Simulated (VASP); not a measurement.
**Pd: single point with PBE**

Crystal: Pd.

```
Pd
1.0
     0.00000    1.97387    1.97387
     1.97387    0.00000    1.97387
     1.97387    1.97387    0.00000
Pd
1
Direct
  0.00000 0.00000 0.00000
```

```yaml
Program: VASP 6.6.1
Task: single point
Functional: PBE
Potentials_or_basis: VASP PAW PBE potentials, release 64 (Pd)
Cutoff: 500 eV
k_mesh: 8 × 8 × 8
Occupations: gaussian, width 0.1 eV
Spin: no spin polarisation
```

```json
{
 "Pressure": "-0.1 GPa",
 "Band gap on the k mesh": "zero (bands 5 and 6 overlap by 1.49 eV)"
}
```

Levels at points of the mesh, in eV from the Fermi level:
```csv
k point,band 1,band 2,band 3,band 4,band 5,band 6,band 7,band 8,band 9,band 10
"(0.00, 0.00, 0.00)",-6.92,-2.72,-2.72,-2.72,-1.22,-1.22,17.07,21.60,21.60,21.60
"(0.50, 0.00, 0.00)",-5.05,-2.76,-2.76,-0.09,-0.09,1.01,6.92,16.41,20.60,20.60
"(0.50, 0.50, 0.00)",-5.13,-4.85,-0.12,0.21,0.21,3.26,10.26,12.89,12.89,20.87
```

Run time: 5 s on 1 thread of Intel(R) Xeon(R) Processor (Emerald Rapids), with other jobs on the host, peak memory 0.12 GiB.
